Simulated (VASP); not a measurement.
Runs of VASP 6.6.1 on Ni. The structure is that of space group Fm-3m (No. 225), or close to it. The cells are those of the table. 

```tsv
task	cell	cutoff (eV)	gap on the mesh (eV)	pressure (GPa)	moment (μB)
electric field gradients	a = 2.537 Å, angles 60.0°, 1 atom	520	none	-9.9	(a)
single point	a = 2.463 Å, angles 60.0°, 1 atom	520	none	6.4	0.61
electric field gradients	a = 2.488 Å, angles 60.0°, 1 atom	520	none	0.0	0.62
relaxation of cell and atoms	relaxed from a = 2.506 Å, angles 60.0°, 1 atom	600	none	0.0	0.62
single point	a = 2.488 Å, angles 60.0°, 1 atom	520	none	0.0	0.61
```

Alike in all rows: level PBE; potentials or basis VASP PAW PBE potentials, release 64 (Ni); spin collinear, ferromagnetic start; k mesh 18 × 18 × 18; smearing fermi-dirac 0.08 eV.

Fill in the values left out.

(a) 0.63.

A gap of «none» marks levels without a gap at the run's occupations.

Timing: 5 timed runs behind this took 30 to 72 s of wall time each (median 47 s), on one MPI rank of Intel Xeon Platinum 8488C (Sapphire Rapids) or Intel Xeon Platinum 8559C (Emerald Rapids). The hosts were shared with other jobs.
